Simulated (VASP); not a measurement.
Set up this calculation in VASP 6.6.1, as the native input.

| Item | Value |
| --- | --- |
| Task | single point |
| Functional | r2SCAN |
| Potentials or basis | VASP PAW PBE potentials, release 64 (Zn, S) |
| Cutoff | 550 eV |
| k mesh | 6 × 6 × 6 |
| Occupations | gaussian, width 0.01 eV |
| Spin | no spin polarisation |
| Dipole correction | no |
| Further INCAR settings | ALGO = Normal; EDIFF = 1e-06; NBANDS = 16 |

Crystal: ZnS.

```
Zn S
1.0
     0.00000    2.66841    2.66841
     2.66841    0.00000    2.66841
     2.66841    2.66841    0.00000
Zn S
1 1
Direct
  0.00000 0.00000 0.00000
  0.25000 0.25000 0.25000
```

The input as run:

POSCAR

```
ZnS
1.0
    0.0000000000      2.6684101346      2.6684101346
    2.6684101346      0.0000000000      2.6684101346
    2.6684101346      2.6684101346      0.0000000000
Zn S
1 1
Direct
    0.0000000000      0.0000000000      0.0000000000
    0.2500000000      0.2500000000      0.2500000000
```

INCAR.step1

```
ALGO = Normal
EDIFF = 1E-5
ENCUT = 550
GGA = PE
GGA_COMPAT = F
ISMEAR = 0
LASPH = T
LCHARG = F
LREAL = F
LWAVE = T
NBANDS = 16
NELM = 120
PREC = Accurate
SIGMA = 0.01
```

INCAR.step2

```
ALGO = Normal
EDIFF = 1E-6
ENCUT = 550
GGA_COMPAT = F
ISIF = 2
ISMEAR = 0
ISTART = 1
LASPH = T
LCHARG = F
LMIXTAU = T
LREAL = F
LWAVE = F
METAGGA = R2SCAN
NBANDS = 16
NELM = 120
PREC = Accurate
SIGMA = 0.01
```

KPOINTS

```
k-points
0
Gamma
  6 6 6
```

Potentials or basis: VASP PAW PBE potentials, release 64 (Zn, S).

Run with:

```bash
$ cat potpaw_PBE.64/Zn/POTCAR potpaw_PBE.64/S/POTCAR > POTCAR
$ cp INCAR.step1 INCAR
$ mpirun -np 1 vasp_std > vasp.out
$ cp INCAR.step2 INCAR
$ mpirun -np 1 vasp_std > vasp.out
```

It gave:

```
Pressure               : 2.4 GPa
Band gap on the k mesh : 2.85 eV
```

Caveat: the PAW data sets were made with another functional, which shifts forces and pressure a little.

It took 58 s on 1 thread of Intel Xeon 8481C (shared host), peak memory 0.17 GiB.
